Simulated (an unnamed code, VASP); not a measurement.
# LiH: VASP beside the unnamed code

POSCAR

```
LiH
1.0
   -0.0597893975      2.0029948923      2.0029948923
    2.0029948923     -0.0597893975      2.0029948923
    1.9432054948      1.9432054948      0.0000000000
Li H
1 1
Direct
    0.0000000000      0.0000000000      0.0000000000
    0.5000000000      0.5000000000      0.5000000000
```

INCAR.step1

```
PREC = Accurate
ENCUT = 830
ISMEAR = 0
SIGMA = 0.01
LREAL = F
LASPH = T
NELM = 120
NBANDS = 9
GGA = PE
ALGO = Normal
EDIFF = 1E-5
LWAVE = T
LCHARG = F
GGA_COMPAT = F
```

File INCAR.step2:

```
PREC = Accurate
ENCUT = 830
EDIFF = 1E-6
ISMEAR = 0
SIGMA = 0.01
LREAL = F
LASPH = T
NELM = 120
ALGO = Normal
ISIF = 2
LWAVE = F
LCHARG = F
METAGGA = R2SCAN
LMIXTAU = T
NBANDS = 9
ISTART = 1
GGA_COMPAT = F
```

Contents of KPOINTS:

```
Automatic mesh
0
Gamma
  10 10 10
```

Input for the unnamed code:

```yaml
crystal:
  lattice:
    - [-0.0597893975, 2.0029948923, 2.0029948923]
    - [2.0029948923, -0.0597893975, 2.0029948923]
    - [1.9432054948, 1.9432054948, 0.0]
  atoms:
    - { symbol: Li, position: [0.0, 0.0, 0.0] }
    - { symbol: H, position: [0.5, 0.5, 0.5] }
kpoints:
  mp_grid: { grid: [10, 10, 10] }
  band_path:
    path:
      - [0.0, 0.0, 0.0]
      - [0.5, 0.0, 0.5]
      - [0.625, 0.25, 0.625]
      - [0.375, 0.375, 0.75]
      - [0.5, 0.5, 0.5]
      - [0.5, 0.25, 0.75]
      - [0.0, 0.5, 0.5]
      - [0.5, 0.5, 0.0]
    npoints: 1
hamiltonian:
  xc: r2scan
scf:
  occupations: { method: fixed }
  n_extra_bands: 4
output:
  forces: true
  stress: true
  eigenvalues: true
```

Change from the starting cell: shear_xy strain -6.0%.

Alike in both runs: task single point; functional r2SCAN; k mesh 10 × 10 × 10; no spin polarisation.

```csv
,VASP,unnamed code
version,VASP 6.6.1,unnamed code
potentials or method,"VASP PAW PBE potentials, release 64 (Li_sv, H)","plane waves, PAW"
plane-wave cutoff (eV),830,500
occupations,"gaussian, width 0.01 eV",fixed
valence electrons in the cell,4,4
```

VASP gave:

```
gap on the k mesh at the Fermi level (eV)                     : 3.55
pressure (GPa)                                                : -0.1
traceless stress, the component that is largest in VASP (GPa) : 3.01
```

Problem. Which values does the unnamed code return?

Solution. gap on the k mesh at the Fermi level (eV): 3.60; pressure (GPa): 0.0; traceless stress, the component that is largest in VASP (GPa): 3.10.

VASP's potentials were made for PBE, not for r2SCAN.

Run times:

|  | VASP | unnamed code |
| --- | --- | --- |
| wall time | not given | 1.3 s |
| run on | 1 core | 4 threads |
| processor | Intel Xeon 8259CL | not recorded |
| launch command | `mpirun -np 1 vasp_std > vasp.out` | `dft run input.yaml --threads 4 --pin off --max-ram 3686MiB --backend cpu --events-out ev --progress --plain --runs-dir out` |

Each run was timed once on a shared host, so it is rough. A time includes anything else that the run computed. The unnamed code was a development build.
